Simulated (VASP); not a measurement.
Wanted: the native input for a VASP 6.6.1 run.

```
Task                   : single point
Functional             : PBEsol
Dispersion             : D4
Potentials or basis    : VASP PAW PBE potentials, release 64 (Te, W_sv)
Cutoff                 : 400 eV
k mesh                 : 12 × 12 × 1
Occupations            : gaussian, width 0.04 eV
Spin                   : no spin polarisation
Dipole correction      : yes
Further INCAR settings : ALGO = Normal; EDIFF = 1e-06; NBANDS = 20; NELMDL = -8
```

The structure of Te2W lies in POSCAR:

```
Te2W
1.0
    3.4915253030      0.0000000000      0.0000000000
   -1.7457626515      3.0237496104      0.0000000000
    0.0000000000      0.0000000000     24.3000000000
Te W
2 1
Direct
    0.6666666667      0.3333333333      0.3148474382
    0.6666666667      0.3333333333      0.4638194303
    0.3333333333      0.6666666667      0.3892092243
```

One way to write it, as run:

INCAR

```
PREC = Accurate
ENCUT = 400
EDIFF = 1E-6
ISMEAR = 0
SIGMA = 0.04
LREAL = False
LASPH = True
NELM = 120
ALGO = Normal
ISIF = 2
LWAVE = False
LCHARG = False
LDIPOL = True
IDIPOL = 3
DIPOL = 0.5 0.5 0.389
GGA = PS
IVDW = 13
NBANDS = 20
GGA_COMPAT = False
NELMDL = -8
```

KPOINTS

```
regular mesh
0
Gamma
  12 12 1
```

Potentials or basis: VASP PAW PBE potentials, release 64 (Te, W_sv).

Command:

```console
$ cat potpaw_PBE.64/Te/POTCAR potpaw_PBE.64/W_sv/POTCAR > POTCAR
$ mpirun -np 1 vasp_std > vasp.out
```

It gave:

```json
{"Largest force": "0.074 eV/Å", "Band gap on the k mesh": "1.21 eV", "Dispersion energy per atom": "-0.228 eV"}
```

Caveat: the PAW data sets were made with another functional, which shifts forces and pressure a little; spin-orbit coupling is left out, which moves the levels of the heavy elements.

Run time: 2.9 min on 1 thread of Intel Xeon 8259CL (shared host), peak memory 0.3 GiB.
